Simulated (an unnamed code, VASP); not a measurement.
## InP in VASP and in the unnamed code

POSCAR

```
InP
1.0
    0.0000000000      2.7592506491      2.7592506491
    2.7592506491      0.0000000000      2.7592506491
    2.7592506491      2.7592506491      0.0000000000
In P
1 1
Direct
    0.0000000000      0.0000000000      0.0000000000
    0.5000000000      0.5000000000      0.5000000000
```

File INCAR.step1:

```
SYSTEM = InP
PREC     = Accurate       ! precision mode
ENCUT    = 520            ! plane-wave cutoff, eV
ISMEAR   = 0              ! smearing method
SIGMA    = 0.05           ! smearing width, eV
LREAL    = .FALSE.        ! projectors in reciprocal space
LASPH    = .TRUE.         ! aspherical terms in the spheres
NELM     = 100            ! most SCF steps
NBANDS   = 16             ! bands
GGA      = PE             ! functional
ALGO     = Normal         ! electronic algorithm
EDIFF    = 1E-4           ! SCF threshold, eV
LWAVE    = .TRUE.         ! write WAVECAR
LCHARG   = .FALSE.        ! write CHGCAR
```

INCAR.step2

```
SYSTEM = InP
PREC     = Accurate       ! precision mode
ENCUT    = 520            ! plane-wave cutoff, eV
EDIFF    = 1E-6           ! SCF threshold, eV
ISMEAR   = 0              ! smearing method
SIGMA    = 0.05           ! smearing width, eV
LREAL    = .FALSE.        ! projectors in reciprocal space
LASPH    = .TRUE.         ! aspherical terms in the spheres
NELM     = 100            ! most SCF steps
ALGO     = Normal         ! electronic algorithm
ISIF     = 2              ! what is computed and relaxed
LWAVE    = .FALSE.        ! write WAVECAR
LCHARG   = .FALSE.        ! write CHGCAR
METAGGA  = R2SCAN         ! meta-GGA
LMIXTAU  = .TRUE.       
NBANDS   = 16             ! bands
ISTART   = 1
```

The input KPOINTS:

```
Automatic mesh
0
G
  14 14 14
  0 0 0
```

Input for the unnamed code:

```yaml
crystal:
  lattice:
    - [0.0, 2.7592506491, 2.7592506491]
    - [2.7592506491, 0.0, 2.7592506491]
    - [2.7592506491, 2.7592506491, 0.0]
  atoms:
    - { symbol: In, position: [0.0, 0.0, 0.0] }
    - { symbol: P, position: [0.5, 0.5, 0.5] }
basis:
  ecutwfc: 500
  ecutrho_ratio: 4
kpoints:
  mp_grid: { grid: [14, 14, 14] }
hamiltonian:
  xc: r2scan
scf:
  occupations: { method: gaussian, width: 0.05 }
output:
  forces: true
  stress: true
  eigenvalues: true
```

Alike in both runs: task single point; functional r2SCAN; k mesh 14 × 14 × 14; occupations gaussian, width 0.05 eV; no spin polarisation.

|  | VASP | unnamed code |
| --- | --- | --- |
| version | VASP 6.6.1 | unnamed code |
| potentials or method | VASP PAW PBE potentials, release 64 (In_d, P) | scalar-relativistic, plane waves, PAW |
| plane-wave cutoff (eV) | 520 | 500 |
| valence electrons in the cell | 18 | 18 |

|  | VASP | unnamed code | unnamed code less VASP |
| --- | --- | --- | --- |
| gap on the k mesh at the Fermi level (eV) | none | none | - |
| pressure (GPa) | -1.0 | -1.0 | -0.02 |

VASP's potentials were made for PBE, not for r2SCAN. A gap of «none» marks a metal or a gap that the smearing closes.

Cost of the runs:

|  | VASP | unnamed code |
| --- | --- | --- |
| wall time | not given | 7.2 s |
| run on | 1 core | 1 thread |
| processor | Intel Xeon 6975P-C (Granite Rapids) | Intel Xeon at 2.7 GHz |
| launch command | `mpirun -np 1 vasp_std > vasp.out` | `dft run input.yaml --threads 1 --pin off --max-ram 2560MiB --backend cpu --events-out ev --progress --plain --runs-dir out` |

Each run was timed once on a shared host, so it is rough. A run may also have computed things that aren't shown. The unnamed code was a development build.
